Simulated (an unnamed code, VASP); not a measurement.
Si2Mo: VASP beside the unnamed code

The input INCAR:

```
PREC     = Accurate       # precision mode
ENCUT    = 520            # plane-wave cutoff, eV
EDIFF    = 1E-6           # SCF threshold, eV
ISMEAR   = 0              # smearing method
SIGMA    = 0.15           # smearing width, eV
LREAL    = False          # projectors in reciprocal space
LASPH    = True           # aspherical terms in the spheres
NELM     = 80             # most SCF steps
ALGO     = Fast           # electronic algorithm
ISIF     = 2              # what is computed and relaxed
LWAVE    = False          # write WAVECAR
LCHARG   = False          # write CHGCAR
GGA      = PE             # functional
NBANDS   = 18             # bands
```

KPOINTS

```
regular mesh
0
Gamma
  22 22 22
```

The input POSCAR:

```
Si2Mo
1.0
   -1.5824768268      1.5824768268      4.0666571443
    1.5824768268     -1.5824768268      4.0666571443
    1.5824768268      1.5824768268     -4.0666571443
Si Mo
2 1
Direct
    0.3350991396      0.3350991396      0.0000000000
    0.6649008604      0.6649008604      0.0000000000
    0.0000000000      0.0000000000      0.0000000000
```

Input for the unnamed code:

```yaml
crystal:
  lattice:
    - [-1.5824768268, 1.5824768268, 4.0666571443]
    - [1.5824768268, -1.5824768268, 4.0666571443]
    - [1.5824768268, 1.5824768268, -4.0666571443]
  atoms:
    - { symbol: Si, position: [0.3350991396, 0.3350991396, 0.0] }
    - { symbol: Si, position: [0.6649008604, 0.6649008604, 0.0] }
    - { symbol: Mo, position: [0.0, 0.0, 0.0] }
basis:
  ecutwfc: 420
kpoints:
  mp_grid: { grid: [22, 22, 22] }
hamiltonian:
  xc: pbe
scf:
  occupations: { method: gaussian, width: 0.15 }
output:
  forces: true
  stress: true
  eigenvalues: true
```

Alike in both runs: task single point; functional PBE; k mesh 22 × 22 × 22; occupations gaussian, width 0.15 eV; no spin polarisation.

|  | VASP | unnamed code |
| --- | --- | --- |
| version | VASP 6.6.1 | unnamed code |
| potentials or method | VASP PAW PBE potentials, release 64 (Si, Mo_sv) | scalar-relativistic, plane waves, PAW |
| plane-wave cutoff (eV) | 520 | 420 |
| valence electrons in the cell | 22 | 22 |

VASP gave:

- gap on the k mesh at the Fermi level (eV): none
- pressure (GPa): -0.1
- traceless stress, the component that is largest in VASP (GPa): -11.33
- rms of the force components (eV/Å): 0.025

Problem. Which values does the unnamed code return?

Solution. gap on the k mesh at the Fermi level (eV): none; pressure (GPa): -0.3; traceless stress, the component that is largest in VASP (GPa): -11.30; rms of the force components (eV/Å): 0.029.

Atom by atom the forces differ by 0.004 eV/Å (rms over components). A gap of «none» marks a metal or a gap that the smearing closes. The functional is the same, so the differences come from potentials, cutoffs and numerics.

Time and hardware:

- unnamed code: 22 s of wall time on 1 thread of an Arm Neoverse V2, started by `dft run input.yaml --threads 1 --pin off --max-ram 2560MiB --backend cpu --events-out ev --progress --plain --runs-dir out`.

Each time is that of a single run on a host shared with other jobs, which can slow it. A run may also have computed things that aren't shown. The unnamed code was a development build. These times show the scale of the cost.
